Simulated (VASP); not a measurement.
Set up this calculation in VASP 6.6.1, as the native input.

- Task: single point
- Functional: PBE
- Potentials or basis: VASP PAW PBE potentials, release 64 (Ga_d, Sb)
- Cutoff: 520 eV
- k mesh: 16 × 16 × 16
- Occupations: gaussian, width 0.15 eV
- Spin: no spin polarisation
- Dipole correction: no
- Further INCAR settings: ALGO = Normal; EDIFF = 1e-07; NBANDS = 16

The structure of GaSb lies in POSCAR:

```
GaSb
1.0
   -2.8305000000      2.8305000000      1.5811567257
    2.8305000000     -2.8305000000      1.5811567257
    2.8305000000      2.8305000000     -1.5811567257
Ga Sb
1 1
Direct
    0.2500000000      0.7500000000      0.5000000000
    0.0000000000      0.0000000000      0.0000000000
```

These files were run (other wordings do the same):

INCAR

```
SYSTEM = GaSb
PREC = Accurate
ENCUT = 520
EDIFF = 1E-7
ISMEAR = 0
SIGMA = 0.15
LREAL = .False.
LASPH = .True.
NELM = 100
ALGO = Normal
ISIF = 2
LWAVE = .False.
LCHARG = .False.
GGA = PE
NBANDS = 16
```

KPOINTS

```
regular mesh
0
Gamma
  16 16 16
  0 0 0
```

Potentials or basis: VASP PAW PBE potentials, release 64 (Ga_d, Sb).

Launch:

```bash
$ cat potpaw_PBE.64/Ga_d/POTCAR potpaw_PBE.64/Sb/POTCAR > POTCAR
$ mpirun -np 1 vasp_std > vasp.out
```

Results of the run:

```
Pressure               : -2.2 GPa
Band gap on the k mesh : zero (bands 9 and 10 overlap by 4.40 eV)
```

Caveat: spin-orbit coupling is left out, which moves the levels of the heavy elements.

It took 2.5 min on 1 thread of Intel(R) Xeon(R) Platinum 8488C (Sapphire Rapids), on a shared host, peak memory 0.41 GiB.
